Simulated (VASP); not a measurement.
ScAsS: single point with PBE

The system is ScAsS.

```
Sc As S
1.0
     4.48710    0.00000    0.00000
    -2.24355    3.88594    0.00000
     0.00000    0.00000    3.22713
Sc As S
1 1 1
Direct
  0.66667 0.33333 0.00000
  0.00000 0.00000 0.50000
  0.33333 0.66667 0.50000
```

```
Program                 : VASP 6.6.1
Task                    : single point
Functional              : PBE
Potentials or basis     : VASP PAW PBE potentials, release 64 (Sc_sv, As, S)
Cutoff                  : 400 eV
k mesh                  : 12 × 12 × 14
Occupations             : gaussian, width 0.1 eV
Spin                    : no spin polarisation
Dipole correction       : no
k mesh for the DOS      : 18 × 18 × 21
Occupations for the DOS : tetrahedron
Further INCAR settings  : ALGO = Normal; EDIFF = 1e-06; NBANDS = 18
```

| Quantity | Value |
| --- | --- |
| Valence electrons inside the program's atomic spheres | Sc 9.26; As 2.72; S 3.62 |

Levels at points of the mesh, in eV from the Fermi level:
| k point | band 7 | band 8 | band 9 | band 10 | band 11 | band 12 | band 13 | band 14 | band 15 | band 16 |
| --- | --- | --- | --- | --- | --- | --- | --- | --- | --- | --- |
| (0.00, 0.00, 0.00) | -5.58 | -5.58 | -1.70 | -1.32 | -1.32 | -0.88 | 1.90 | 1.90 | 2.55 | 2.55 |
| (0.50, 0.00, 0.00) | -6.05 | -4.88 | -1.55 | -0.04 | -0.01 | 0.83 | 1.14 | 1.77 | 1.77 | 3.58 |

Run time: 5.1 min on 1 thread of Intel(R) Xeon(R) Processor (Emerald Rapids) (shared host), peak memory 0.41 GiB.
